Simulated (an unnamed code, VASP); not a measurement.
Two plane-wave programs on Mg3CdTe4

INCAR

```
SYSTEM = Mg3CdTe4
PREC = Accurate ; ENCUT = 520
EDIFF = 1E-6 ; ISMEAR = -1
SIGMA = 0.02 ; LREAL = .FALSE.
LASPH = .TRUE. ; NELM = 100
ALGO = Normal ; ISIF = 2
LWAVE = .FALSE. ; LCHARG = .FALSE.
GGA = PE ; NBANDS = 31
```

File KPOINTS:

```
regular mesh
0
G
  4 4 6
  0 0 0
```

Contents of POSCAR:

```
Mg3CdTe4
1.0
    4.2338034223     -5.9902428458      0.0000000000
    4.2338034223      5.9902428458      0.0000000000
    0.0000000000      0.0000000000      4.2369784854
Mg Cd Te
3 1 4
Direct
    0.0000000000      0.0000000000      0.0000000000
    0.5000000000      0.0000000000      0.5000000000
    0.0000000000      0.5000000000      0.5000000000
    0.5000000000      0.5000000000      0.0000000000
    0.7527530845      0.2472469155      0.0000000000
    0.2463019537      0.2463019537      0.5000000000
    0.7536980463      0.7536980463      0.5000000000
    0.2472469155      0.7527530845      0.0000000000
```

Input for the unnamed code:

```yaml
crystal:
  lattice:
    - [4.2338034223, -5.9902428458, 0.0]
    - [4.2338034223, 5.9902428458, 0.0]
    - [0.0, 0.0, 4.2369784854]
  atoms:
    - { symbol: Mg, position: [0.0, 0.0, 0.0] }
    - { symbol: Mg, position: [0.5, 0.0, 0.5] }
    - { symbol: Mg, position: [0.0, 0.5, 0.5] }
    - { symbol: Cd, position: [0.5, 0.5, 0.0] }
    - { symbol: Te, position: [0.7527530845, 0.2472469155, 0.0] }
    - { symbol: Te, position: [0.2463019537, 0.2463019537, 0.5] }
    - { symbol: Te, position: [0.7536980463, 0.7536980463, 0.5] }
    - { symbol: Te, position: [0.2472469155, 0.7527530845, 0.0] }
kpoints:
  mp_grid: { grid: [4, 4, 6] }
  band_path:
    path:
      - [[0.0, 0.0, 0.0], [-0.5, 0.5, -4.021303331083e-19], [-0.3748856474328, 0.6251143525672, -4.021303331083e-19]]
      - [[0.3748856474328, 0.3748856474328, 5.358437730894e-34], [0.0, 0.0, 0.0], [-2.277902446121e-35, 1.441226986603e-35, 0.5], [0.3748856474328, 0.3748856474328, 0.5]]
      - [[-0.3748856474328, 0.6251143525672, 0.5], [-0.5, 0.5, 0.5], [-0.5, 0.5, -4.021303331083e-19]]
      - [[0.0, 0.0, 0.0], [-1.166470557466e-17, 0.5, -2.010651665542e-19], [-1.126310708629e-17, 0.5, 0.5], [-2.277902446121e-35, 1.441226986603e-35, 0.5], [-0.5, 0.5, 0.5]]
    npoints: 10
hamiltonian:
  xc: pbe
scf:
  occupations: { method: fermi_dirac, width: 0.02 }
  n_extra_bands: 6
output:
  forces: true
  stress: true
  eigenvalues: true
```

Alike in both runs: task single point; functional PBE; k mesh 4 × 4 × 6; occupations fermi-dirac, width 0.02 eV; no spin polarisation.

|  | VASP | unnamed code |
| --- | --- | --- |
| version | VASP 6.6.1 | unnamed code |
| potentials or method | VASP PAW PBE potentials, release 64 (Mg, Cd, Te) | plane waves, PAW |
| plane-wave cutoff (eV) | 520 | 420 |
| valence electrons in the cell | 42 | 114 |

The unnamed code gave:

```
pressure (GPa)                                                : 0.7
traceless stress, the component that is largest in VASP (GPa) : -0.04
rms of the force components (eV/Å)                            : 0.013
```

Task: Estimate VASP's values.

Result: Pressure (GPa): 0.7; traceless stress, the component that is largest in VASP (GPa): -0.05; rms of the force components (eV/Å): 0.019.

Atom by atom the forces differ by 0.007 eV/Å (rms over components). With one functional, cell and mesh, what is left measures potentials, basis and numerics. VASP's potentials hold 42 valence electrons a cell and the unnamed code's 114, so a difference there can come from the potentials and not from the codes.

Neither program's run includes spin-orbit coupling.

Cost of the runs:

|  | unnamed code | VASP |
| --- | --- | --- |
| wall time | 29 s | not given |
| run on | 4 threads | 1 core |
| processor | Arm Neoverse N1 | Intel Xeon 6975P-C (Granite Rapids) |
| launch command | `dft run input.yaml --threads 4 --pin off --max-ram 5529MiB --backend cpu --events-out ev --progress --plain --runs-dir out` | `mpirun -np 1 vasp_std > vasp.out` |

Each run was timed once on a host shared with other jobs, which can slow it. A run may also have computed things that aren't shown. The unnamed code was a development build. These times show the scale of the cost.
